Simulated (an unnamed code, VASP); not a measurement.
One calculation of AlClF2, two programs

```
CELL_PARAMETERS angstrom
0.00000 3.74687 3.93437
2.20983 0.00000 3.93437
2.20983 3.74687 0.00000
ATOMIC_POSITIONS crystal
Al 0.00000 0.00000 0.00000
Cl 0.50000 0.50000 0.50000
F 0.33983 0.66017 0.33983
F 0.66017 0.33983 0.66017
```

Alike in both runs: task relaxation of cell and atoms; functional PBE; k mesh 6 × 6 × 6; occupations gaussian, width 0.1 eV; no spin polarisation.

```csv
,VASP,unnamed code
version,VASP 6.6.1,unnamed code
potentials or method,"VASP PAW PBE potentials, release 64 (Al, Cl, F)","scalar-relativistic, plane waves, PAW"
plane-wave cutoff (eV),600,420
valence electrons in the cell,24,24
```

|  | VASP | unnamed code | unnamed code less VASP |
| --- | --- | --- | --- |
| gap on the k mesh at the Fermi level, each at its own relaxed structure (eV) | 3.91 | 3.92 | +0.014 |
| relaxed volume (Å³/atom) | 15.96 | 18.15 | +2.193 |
| relaxed length of the cell vector where the two differ most in proportion (Å) | 5.388 | 5.944 | +0.5560 |

One of these differences is far larger than is usual between the two programs; its cause wasn't traced.

Cost of the runs:

- unnamed code: 83 s of wall time on 1 thread of an Arm Neoverse V2, started by `dft run input.yaml --threads 1 --pin off --max-ram 2560MiB --backend cpu --events-out ev --progress --plain --runs-dir out`.

Each run was timed once on a shared host, so it is rough. The unnamed code's time covers its whole relaxation, of 28 steps. The unnamed code was a development build. These times show the scale of the cost.
